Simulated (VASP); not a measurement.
Input of a VASP 6.6.1 run:

File INCAR:

```
PREC = Accurate
ENCUT = 520
EDIFF = 1E-6
ISMEAR = 0
SIGMA = 0.01
LREAL = Auto
LASPH = True
NELM = 200
ALGO = Normal
ISIF = 2
LWAVE = False
LCHARG = True
ISPIN = 2
MAGMOM = 0 0 0 0 0 0 0 0 0 0 0 0 0 0 0 0 0.01 0.11 0 0.03 0 0 0.03 0.06 0.05 0.12 0 0.02 0.04 0.06 0.03 0.09 0 0.03 0 0.04 0.03 0.02 0 0.01 0.01 0.03 0.04 0.13 0 0.03 0 0.06 0.16
LORBIT = 11
NUPDOWN = 2.0
GGA = PE
LELF = True
LVHAR = True
NBANDS = 164
NELECT = 256.0
GGA_COMPAT = False
```

KPOINTS

```
Automatic mesh
0
Gamma
  1 1 1
```

File POSCAR:

```
AlSi16O32
1.0
   -5.0813926900      5.0813926900      7.0944098900
    5.0813926900     -5.0813926900      7.0944098900
    5.0813926900      5.0813926900     -7.0944098900
Si O Al
16 32 1
Direct
    0.1006289862      0.1135833451      0.7173181909
    0.1512649842      0.6192376931      0.2690378078
    0.5488082181      0.0920341825      0.1732901534
    0.6430656228      0.6240477082      0.7367331362
    0.4751014275      0.2599086091     -0.0333196090
    0.5280800714      0.7729196070      0.5161258355
    0.9278890782      0.2462336846      0.4831455250
    1.0165247147      0.7661209808      0.0451925049
    0.0384654492      0.2494279143      0.0211433904
    0.0238452688      0.7414181329      0.5159301953
    0.5137954319      0.2500731976      0.5058650958
    0.4832295207      0.7166609371     -0.0421279664
    0.1332145761      0.1447693283      0.2985506497
    0.1118157693      0.6181612897      0.7671640584
    0.6577512762      0.1420427272      0.7685757733
    0.6374743850      0.6327868625      0.2502466514
    0.0979776046      0.1453787746      0.8891088039
    0.0950604926      0.6333352639      0.4004591658
    0.4893116816      0.1761696265      0.3096622607
    0.5345623801      0.6816811798      0.8189405566
   -0.0293788795      0.4406475007      0.6134567928
    0.1001169943      0.9577901315      0.2176919788
    0.5358537828      0.4447313951      0.1408838925
    0.6218268801      0.9553890307      0.7063605889
    0.2823512197      0.2273489867      0.7932902266
    0.3347975504      0.7462540209      0.4012746739
    0.7490743147      0.1552267448      0.2925393059
    0.8318980676      0.7365215833      0.8950442477
    0.3301309854      0.2498774716      0.4729450378
    0.2892067104      0.5784138286      0.8158958474
    0.8512467502      0.2339105956      0.9005954712
    0.8281199021      0.6631926357      0.3801708696
    0.0601138088      0.1853974471      0.1488188983
    0.0932554221      0.7293428656      0.6912693309
    0.5751607535      0.1400368891      0.5821010488
    0.6011043381      0.6774711433      0.1043126230
    0.1521963481      0.4376632258      0.1541592011
    0.0818035194      0.9276991759      0.5858022148
    0.6294850433      0.4368761618      0.6616573892
    0.4761176432      0.8961993981      0.0595670376
    0.0850371850      0.2363095198      0.4565124179
    0.1208143699      0.7174078395      0.9563786174
    0.5800383155      0.2363727215      0.8820798730
    0.5865853154      0.7537596869      0.3846532011
    0.4693504845      0.1345754978      0.0198472163
    0.5685006046      0.6408273735      0.5635322751
    0.9643370039      0.1683912607      0.6000848237
    1.0257177286      0.6617978751      0.1290435415
    0.3061280865      0.3516121739      0.6884059336
```

Potentials or basis: VASP PAW PBE potentials, release 64 (Si, O, Al).

Run with:

```bash
$ cat potpaw_PBE.64/Si/POTCAR potpaw_PBE.64/O/POTCAR potpaw_PBE.64/Al/POTCAR > POTCAR
$ mpirun -np 1 vasp_gam > vasp.out
```

Estimate the largest force.

0.043 eV/Å.

Forces in eV/Å, atoms in the order of the input:
```
Si  -0.024  0.010  0.019
Si  -0.004 -0.001  0.008
Si  -0.020 -0.029 -0.011
Si   0.014 -0.008  0.012
Si  -0.006 -0.030 -0.007
Si   0.003 -0.021  0.018
Si  -0.005 -0.012  0.001
Si   0.009  0.013  0.015
Si   0.000  0.025 -0.010
Si  -0.008  0.008 -0.008
Si  -0.028 -0.005 -0.009
Si   0.010 -0.012  0.002
Si   0.035  0.003 -0.024
Si   0.018  0.009  0.012
Si   0.029  0.005  0.004
Si   0.005  0.022  0.012
O    0.015 -0.009  0.004
O    0.004  0.000  0.009
O    0.001  0.010 -0.003
O   -0.024  0.010  0.005
O   -0.003  0.016  0.016
O   -0.023 -0.018 -0.003
O    0.005 -0.003  0.016
O   -0.004 -0.008  0.006
O    0.010  0.006 -0.004
O   -0.010  0.014 -0.013
O    0.003 -0.018 -0.015
O   -0.006  0.006 -0.014
O   -0.001  0.014  0.008
O   -0.012  0.005 -0.012
O   -0.006  0.007 -0.017
O    0.001 -0.009  0.013
O   -0.012 -0.020  0.026
O   -0.007 -0.015 -0.006
O    0.010  0.000  0.000
O    0.003 -0.008 -0.019
O    0.006 -0.005 -0.012
O    0.000 -0.004 -0.019
O    0.016 -0.013  0.004
O    0.000  0.008  0.006
O   -0.002  0.002  0.001
O    0.004  0.003 -0.018
O   -0.019  0.001  0.002
O    0.000  0.002 -0.015
O    0.006  0.020  0.001
O    0.003  0.010  0.000
O   -0.005  0.006  0.012
O    0.006  0.008  0.007
Al   0.011  0.003  0.003
```

Caveat: the k points lie up to 0.76 Å⁻¹ apart; the cell carries a net charge on a neutralising background, which shifts energy and pressure; the total moment is fixed, so each spin has its own Fermi level and the state may be an excited one.

The PBE single point behind this (49 atoms in its input) took 12 min (wall time) on one MPI rank of virtual AMD Turin. The host was shared with other jobs.
